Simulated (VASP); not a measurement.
Here is a VASP 6.6.1 calculation.

Contents of POSCAR:

```
SnSe2
1.0
    3.8251493298      0.0000000000      0.0000000000
   -1.9125746649      3.3126764929      0.0000000000
    0.0000000000      0.0000000000      6.4138914363
Sn Se
1 2
Direct
    0.0000000000      0.0000000000      0.0000000000
    0.3333333333      0.6666666667      0.2463248127
    0.6666666667      0.3333333333      0.7536751873
```

The input INCAR.step1:

```
SYSTEM = SnSe2
PREC = Accurate
ENCUT = 500
EDIFF = 1E-8
ISMEAR = 0
SIGMA = 0.01
LREAL = .False.
LASPH = .True.
NELM = 100
ALGO = Normal
LWAVE = .True.
LCHARG = .False.
GGA = PE
```

Contents of INCAR.step2:

```
SYSTEM = SnSe2
PREC = Accurate
ENCUT = 500
EDIFF = 1E-8
ISMEAR = 0
SIGMA = 0.01
LREAL = .False.
LASPH = .True.
NELM = 1
ALGO = Exact
LWAVE = .True.
LCHARG = .False.
GGA = PE
NBANDS = 352
LOPTICS = .True.
ISTART = 1
```

INCAR.step3

```
SYSTEM = SnSe2
PREC = Accurate
ENCUT = 500
EDIFF = 1E-8
ISMEAR = 0
SIGMA = 0.01
LREAL = .False.
LASPH = .True.
ALGO = EVGW0
LWAVE = .False.
LCHARG = .False.
GGA = PE
NELMGW = 1
NBANDS = 352
ENCUTGW = 150.0
NOMEGA = 96
PRECFOCK = Fast
ISTART = 1
NBANDSGW = 21
OMEGAMAX = 20
```

The input KPOINTS:

```
Automatic mesh
0
Gamma
  6 6 2
  0 0 0
```

Potentials or basis: VASP PAW PBE potentials, release 64 (Sn_d_GW, Se_GW).

Command:

```sh
$ cat potpaw_PBE.64/Sn_d_GW/POTCAR potpaw_PBE.64/Se_GW/POTCAR > POTCAR
$ cp INCAR.step1 INCAR
$ mpirun -np 1 vasp_std > vasp.out
$ cp INCAR.step2 INCAR
$ mpirun -np 1 vasp_std > vasp.out
$ cp INCAR.step3 INCAR
$ mpirun -np 1 vasp_std > vasp.out
```

(1) What does it give for the quasiparticle gap?

(2) Predict the least direct quasiparticle gap.

(3) Predict the band gap of the starting levels on the mesh.

Answers

(1) 1.30 eV.

(2) 1.85 eV.

(3) 0.73 eV.

Caveat: the k points lie up to 0.49 Å⁻¹ apart; bands, screening cutoff and mesh are small and nothing is extrapolated, so the quasiparticle values aren't converged; spin-orbit coupling is left out, which moves the levels of the heavy elements.

The VASP run behind this (3 atoms in its input) took 30 min on one MPI rank of Intel Xeon 6975P-C (Granite Rapids). The host was shared with other jobs.
